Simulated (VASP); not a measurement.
A run of VASP 6.6.1:

INCAR

```
  PREC = Accurate
  ENCUT = 520
  EDIFF = 1E-6
  ISMEAR = 0
  SIGMA = 0.1
  LREAL = False
  LASPH = True
  NELM = 120
  ALGO = Normal
  ISIF = 2
  LWAVE = False
  LCHARG = False
  GGA = CA
  NBANDS = 91
  GGA_COMPAT = False
  NELMDL = -8
```

File KPOINTS:

```
regular mesh
0
Gamma
  4 5 1
```

Contents of POSCAR:

```
HW8C8Cl
1.0
    5.8130000000      0.0000000000      0.0000000000
    0.0000000000      5.6732000000      0.0000000000
    0.0000000000      0.0000000000     16.1951710000
W C Cl H
8 8 1 1
Direct
    0.0000000000      0.0000000000      0.0617468000
    0.2651074811     -0.0095225809      0.2100349414
    0.0000000000      0.5000000000      0.0617468000
    0.2651072918      0.5095207420      0.2100335608
    0.5000000000      0.0000000000      0.0617468000
    0.7378501076     -0.0121045691      0.2132644622
    0.5000000000      0.5000000000      0.0617468000
    0.7378533034      0.5121091740      0.2132595227
    0.4997388073      0.2500050219      0.1552234658
    0.0204231071      0.2500032478      0.2549033190
    0.5072720551      0.7500040967      0.1476026118
    0.4992777803      0.7499940893      0.2839831440
    0.9990647506      0.2500031521      0.1569327520
    0.8118775594      0.2500023940      0.3034557623
    1.0053008981      0.7500035351      0.1549839257
    1.0037013193      0.7499983286      0.2512515659
    0.8084123121      0.2500390364      0.4083427565
    0.4861459572      0.7500107691      0.3521603102
```

Potentials or basis: VASP PAW LDA potentials, release 64 (W_sv, C, Cl, H).

The run is started by

```bash
$ cat potpaw_LDA.64/W_sv/POTCAR potpaw_LDA.64/C/POTCAR potpaw_LDA.64/Cl/POTCAR potpaw_LDA.64/H/POTCAR > POTCAR
$ mpirun -np 1 vasp_std > vasp.out
```

Hardware: 1 thread of Intel(R) Xeon(R) Platinum 8375C CPU @ 2.90GHz (Ice Lake), with other jobs on the host.

**Question.** Estimate the wall time of this run.

**Answer.** Run time: 21 min on 1 thread of Intel(R) Xeon(R) Platinum 8375C CPU @ 2.90GHz (Ice Lake), with other jobs on the host, peak memory 0.66 GiB. Counts: scf iterations 32, k points 11.
